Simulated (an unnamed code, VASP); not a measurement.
# B2O in VASP and in the unnamed code

```
CELL_PARAMETERS angstrom
2.58596 0.00000 0.00000
-1.29298 2.23951 0.00000
0.00000 0.00000 9.49505
ATOMIC_POSITIONS crystal
B 0.00000 0.00000 0.40850
B 0.00000 0.00000 0.59150
B 0.66667 0.33333 0.02163
B 0.33333 0.66667 0.97837
O 0.66667 0.33333 0.35090
O 0.33333 0.66667 0.64910
```

Alike in both runs: task relaxation of cell and atoms; functional PBE; dispersion D3(BJ); k mesh 18 × 18 × 4; occupations gaussian, width 0.1 eV; no spin polarisation.

|  | VASP | unnamed code |
| --- | --- | --- |
| version | VASP 6.6.1 | unnamed code |
| potentials or method | VASP PAW PBE potentials, release 64 (B, O) | scalar-relativistic, plane waves, PAW |
| plane-wave cutoff (eV) | 600 | 420 |
| valence electrons in the cell | 24 | 24 |

VASP gave:

```
gap on the k mesh at the Fermi level, each at its own relaxed structure (eV)  : none
relaxed volume (Å³/atom)                                                      : 8.94
relaxed length of the cell vector where the two differ most in proportion (Å) : 9.544
```

Task: Which values does the unnamed code return?

Result: gap on the k mesh at the Fermi level, each at its own relaxed structure (eV): none; relaxed volume (Å³/atom): 9.04; relaxed length of the cell vector where the two differ most in proportion (Å): 9.664.

A gap of «none» marks a metal or a gap that the smearing closes.

Time and hardware:

- unnamed code: 114 s of wall time on 1 thread of an Intel Xeon Platinum 8375C (Ice Lake), started by `dft run input.yaml --threads 1 --pin off --max-ram 2048MiB --backend cpu --events-out ev --progress --plain --runs-dir out`.

Each time is that of a single run on a shared host, so it is rough. The unnamed code's time covers its whole relaxation, of 13 steps. The unnamed code was a development build. These times show the scale of the cost.
